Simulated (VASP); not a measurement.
# Th2S (P-3m1) in VASP: notebook, part 2 of 2

VASP 6.6.1. The steps go on from the part before.

### 4 Single point, PBEsol

This run uses another cell than the first one, of 28.31 Å³/atom.

File INCAR:

```
  ALGO = Normal
  EDIFF = 1E-6
  ENCUT = 520
  GGA = PS
  ISIF = 2
  ISMEAR = 0
  LASPH = True
  LCHARG = False
  LREAL = False
  LWAVE = False
  NBANDS = 22
  NELM = 100
  PREC = Accurate
  SIGMA = 0.05
```

File KPOINTS:

```
k-points
0
Gamma
  6 6 4
```

File POSCAR:

```
Th2S
1.0
    3.9319584126      0.0000000000      0.0000000000
   -1.9659792062      3.4051758719      0.0000000000
    0.0000000000      0.0000000000      6.3430649864
Th S
2 1
Direct
    0.3333333333      0.6666666667      0.2520000000
    0.6666666667      0.3333333333      0.7480000000
    0.0000000000      0.0000000000      0.0000000000
```

Potentials or basis: VASP PAW PBE potentials, release 64 (Th, S).

Command:

```
$ cat potpaw_PBE.64/Th/POTCAR potpaw_PBE.64/S/POTCAR > POTCAR
$ mpirun -np 1 vasp_std > vasp.out
```

OUTCAR:

```text
EDIFF = 1E-6
   ENCUT = 520
   GGA = PS
   ISIF = 2
   ISMEAR = 0
   LASPH = True
   LREAL = False
   NELM = 100
   PREC = Accurate

 ion  position               nearest neighbor table
   1  0.333  0.667  0.252-   3 2.78   3 2.78   3 2.78
   2  0.667  0.333  0.748-   3 2.78   3 2.78   3 2.78
   3  0.000  0.000  0.000-   1 2.78   2 2.78   1 2.78   2 2.78   2 2.78   1 2.78

  LATTYP: Found a hexagonal cell.
 ALAT       =     3.9319584126
 C/A-ratio  =     1.6132075472

  Lattice vectors:

 A1 = (   3.9319584126,   0.0000000000,   0.0000000000)
 A2 = (  -1.9659792062,   3.4051758719,   0.0000000000)
 A3 = (   0.0000000000,   0.0000000000,   6.3430649864)

Analysis of symmetry for initial positions (statically):
=====================================================================
 Subroutine PRICEL returns:
 Original cell was already a primitive cell.

 Routine SETGRP: Setting up the symmetry group for a
 hexagonal supercell.

 Subroutine GETGRP returns: Found 12 space group operations
 (whereof 12 operations were pure point group operations)
 out of a pool of 24 trial point group operations.

The static configuration has the point symmetry D_3d.

Analysis of symmetry for dynamics (positions and initial velocities):
=====================================================================
 Subroutine PRICEL returns:
 Original cell was already a primitive cell.

 Routine SETGRP: Setting up the symmetry group for a
 hexagonal supercell.

 Subroutine GETGRP returns: Found 12 space group operations
 (whereof 12 operations were pure point group operations)
 out of a pool of 24 trial point group operations.

The dynamic configuration has the point symmetry D_3d.

 Subroutine INISYM returns: Found 12 space group operations
[... 105 lines left out ...]
   ISYM   =      2    0-nonsym 1-usesym 2-fastsym
   POTIM  = 0.5000    time-step for ionic-motion
   TEBEG  =    0.0;   TEEND  =   0.0 temperature during run
   PSTRESS=    0.0 pullay stress
   NELECT =      30.0000    total number of electrons
   NUPDOWN=      -1.0000    fix difference up-down
   EMIN   =  10.00;   EMAX   =-10.00  energy-range for DOS
[... 5 lines left out ...]
     AMIX     =   0.40;   BMIX     =  1.00
     AMIX_MAG =   1.60;   BMIX_MAG =  1.00
  volume/ion in A,a.u.               =      28.31       191.04
  Fermi-wavevector in a.u.,A,eV,Ry     =   1.157265  2.186913 18.221760  1.339262
  Thomas-Fermi vector in A             =   2.293878
   LORBIT       =      0    0 simple, 1 ext, 2 COOP (PROOUT), +10 PAW based schemes
   GGA     = PS    functional components
   LHFCALC =     F    Hartree Fock is set to
   AEXX    =    0.0000 exact exchange contribution
   IVDW    =     0    specifies the selected vdW correction
   LEPSILON=     F    determine dielectric tensor
   LRPA    =     F    only Hartree local field effects (RPA)
 non-spin polarized calculation
 Gauss-broadening in eV      SIGMA  =   0.05
  energy-cutoff  :      520.00
  volume of cell :       84.93
 maximum number of plane-waves:      2316
 NGX is ok and might be reduce to    30
   NGX = 15   NGY = 15   NGZ = 23

 number of electron      29.9999998 magnetization

 Free energy of the ion-electron system (eV)
  ---------------------------------------------------
  ext. energy  EPLUGINS =         0.00000000
  ---------------------------------------------------
  free energy    TOTEN  =       -23.51769755 eV

  energy without entropy =      -23.51018336  energy(sigma->0) =      -23.51394045

 E-fermi :   7.3479     XC(G=0): -10.6684

 val. band max:        7.3429188745   @ k =   0.1667   0.1667   0.5000
 cond. band min:       7.3492985868   @ k =   0.3333   0.0000   0.5000
 fundamental gap:      0.0063797123
 Fermi energy:         7.3478562919

 k-point     1 :       0.0000    0.0000    0.0000
  band No.  band energies     occupation
      1     -32.4791      2.00000
      2     -32.3951      2.00000
      3     -11.6272      2.00000
      4     -10.0704      2.00000
      5     -10.0704      2.00000
      6      -9.9401      2.00000
[... 589 lines left out ...]
     21       9.2998      0.00000
     22       9.6310      0.00000

------------------------ aborting loop because EDIFF is reached ----------------------------------------

  FORCE on cell =-STRESS in cart. coord.  units (eV):
  Direction    XX          YY          ZZ          XY          YZ          ZX
  --------------------------------------------------------------------------------------
  -------------------------------------------------------------------------------------
  Total        0.7247806      0.7247806      0.8992521      0.0000000      0.0000000      0.0000000
  in kB       13.6731804     13.6731804     16.9646316      0.0000000      0.0000000      0.0000000
  external PRESSURE =      14.7703308 kB  Pullay stress =       0.0000000 kB

 VOLUME and BASIS-vectors are now :
 -----------------------------------------------------------------------------
  energy-cutoff  :      520.00
  volume of cell :       84.93
      direct lattice vectors                 reciprocal lattice vectors
     3.931958413  0.000000000  0.000000000     0.254326189  0.146835294  0.000000000
    -1.965979206  3.405175872  0.000000000     0.000000000  0.293670588  0.000000000
     0.000000000  0.000000000  6.343064986     0.000000000  0.000000000  0.157652492

 POSITION                                       TOTAL-FORCE (eV/Angst)
 -----------------------------------------------------------------------------------
     -0.00000      2.27012      1.59845         0.000000      0.000000      0.651716
      1.96598      1.13506      4.74461        -0.000000     -0.000000     -0.651716
      0.00000      0.00000      0.00000        -0.000000      0.000000      0.000000
 -----------------------------------------------------------------------------------
    total drift:                               -0.000000      0.000000      0.000000

  FREE ENERGIE OF THE ION-ELECTRON SYSTEM (eV)
  ---------------------------------------------------
  free  energy   TOTEN  =       -23.5176975520 eV

  energy  without entropy=      -23.5101833551  energy(sigma->0) =      -23.51394045
```

stdout:

```text
POSCAR found type information on POSCAR ThS
 POSCAR found :  2 types and       3 ions
 scaLAPACK will be used
 -----------------------------------------------------------------------------
|                                                                             |
|                                                                             |
|     You enforced a specific xc type in the INCAR file but a different       |
|     I HOPE YOU KNOW WHAT YOU ARE DOING!                                     |
|                                                                             |
 -----------------------------------------------------------------------------

 LDA part: xc-table for (Slater+PW92), standard interpolation
 POSCAR, INCAR and KPOINTS ok, starting setup
 FFT: planning ... GRIDC
 FFT: planning ... GRID_SOFT
 FFT: planning ... GRID
 WAVECAR not read
 entering main loop
```

It took 50 s on 1 thread of Intel Xeon Platinum 8488C (Sapphire Rapids), shared host; peak memory 0.22 GiB.

Results:

```yaml
Free_energy: -23.5177 eV
Pressure: 1.5 GPa
Largest_force: 0.652 eV/Å
Band_gap_on_the_k_mesh: zero (bands 15 and 16 overlap by 0.37 eV)
```

Forces in eV/Å, atoms in the order of the input:
```
Th   0.000  0.000  0.652
Th   0.000  0.000 -0.652
S    0.000  0.000  0.000
```

Stress tensor (GPa, compression positive):
```
1.37 0.00 0.00
0.00 1.37 0.00
0.00 0.00 1.70
```

Levels at points of the mesh, in eV from the Fermi level:
| k point | band 11 | band 12 | band 13 | band 14 | band 15 | band 16 | band 17 | band 18 | band 19 | band 20 |
| --- | --- | --- | --- | --- | --- | --- | --- | --- | --- | --- |
| (0.00, 0.00, 0.00) | -5.00 | -5.00 | -2.43 | -0.41 | -0.28 | 0.28 | 0.28 | 1.00 | 1.00 | 1.29 |
| (0.50, 0.00, 0.00) | -4.87 | -4.66 | -2.38 | -0.30 | 0.22 | 0.82 | 1.38 | 1.52 | 1.54 | 1.67 |
| (0.00, 0.00, 0.50) | -5.05 | -5.05 | -1.43 | -0.96 | 0.06 | 0.06 | 0.33 | 0.57 | 1.52 | 1.52 |
| (0.50, 0.00, 0.50) | -4.92 | -4.75 | -1.77 | -0.54 | -0.37 | 0.41 | 1.32 | 1.34 | 1.57 | 1.71 |

Caveat: the PAW data sets were made with another functional, which shifts forces and pressure a little; spin-orbit coupling is left out, which moves the levels of the heavy elements.

### 5 Summary

| task | cell | k mesh | cutoff (eV) | gap on the mesh (eV) | pressure (GPa) | largest force (eV/Å) |
| --- | --- | --- | --- | --- | --- | --- |
| single point | a = 3.882, b = 3.882, c = 6.476 Å, angles 90.0, 90.0, 120.0°, 3 atoms, atomic positions A | 10 × 10 × 6 | 520 | none | -0.3 | 0.01 |
| relaxation of shape and atoms at fixed volume | relaxed from a = 3.881, b = 3.881, c = 6.479 Å, angles 90.0, 90.0, 120.0°, 3 atoms, atomic positions B | 10 × 10 × 6 | 600 | none | -0.3 | - |
| single point | a = 3.932, b = 3.932, c = 6.343 Å, angles 90.0, 90.0, 120.0°, 3 atoms, atomic positions C | 6 × 6 × 4 | 520 | none | 1.5 | 0.65 |

Alike in all rows: level PBEsol; potentials or basis VASP PAW PBE potentials, release 64 (Th, S); no spin polarisation; smearing gaussian 0.05 eV.

Caveats: the PAW data sets were made with another functional, which shifts forces and pressure a little; spin-orbit coupling is left out, which moves the levels of the heavy elements.

Absolute energies hang on the potentials; compare differences alone.
